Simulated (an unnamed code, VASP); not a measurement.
## One calculation of Zn2GeO3, two programs

```
Zn Ge O
1.0
     2.93648    0.00000    0.00000
     0.00000    2.93648    0.00000
     0.00000    0.00000   10.92722
Zn Ge O
2 1 3
Direct
  0.50000 0.50000 0.86814
  0.50000 0.50000 0.13186
  0.00000 0.00000 0.00000
  0.00000 0.00000 0.66477
  0.00000 0.00000 0.33523
  0.50000 0.50000 0.50000
```

Change from the starting cell: species swapped into the Er2Mg3Ru type (P4/mmm, No. 123).

Alike in both runs: task relaxation of cell and atoms; functional PBE; k mesh 6 × 6 × 2; occupations gaussian, width 0.1 eV; no spin polarisation.

```csv
,VASP,unnamed code
version,VASP 6.6.1,unnamed code
potentials or method,"VASP PAW PBE potentials, release 64 (Zn, Ge_d, O)","scalar-relativistic, plane waves, PAW"
plane-wave cutoff (eV),600,420
valence electrons in the cell,56,56
```

The unnamed code gave:

```
gap on the k mesh at the Fermi level, each at its own relaxed structure (eV)  : none
relaxed volume (Å³/atom)                                                      : 12.41
relaxed length of the cell vector where the two differ most in proportion (Å) : 9.251
```

**Question.** What did VASP give for the same quantities?

**Answer.** gap on the k mesh at the Fermi level, each at its own relaxed structure (eV): none; relaxed volume (Å³/atom): 12.42; relaxed length of the cell vector where the two differ most in proportion (Å): 9.303.

A gap of «none» marks a metal or a gap that the smearing closes.

Noted on VASP's run: the volume moved by over 15 %.

Run times:

- unnamed code: 75 s of wall time on 1 thread of an Intel Xeon Platinum 8488C (Sapphire Rapids), started by `dft run input.yaml --threads 1 --pin off --max-ram 2560MiB --backend cpu --events-out ev --progress --plain --runs-dir out`.

Each run was timed once on a shared host, so it is rough. The unnamed code's time covers its whole relaxation, of 17 steps. The unnamed code was a development build.
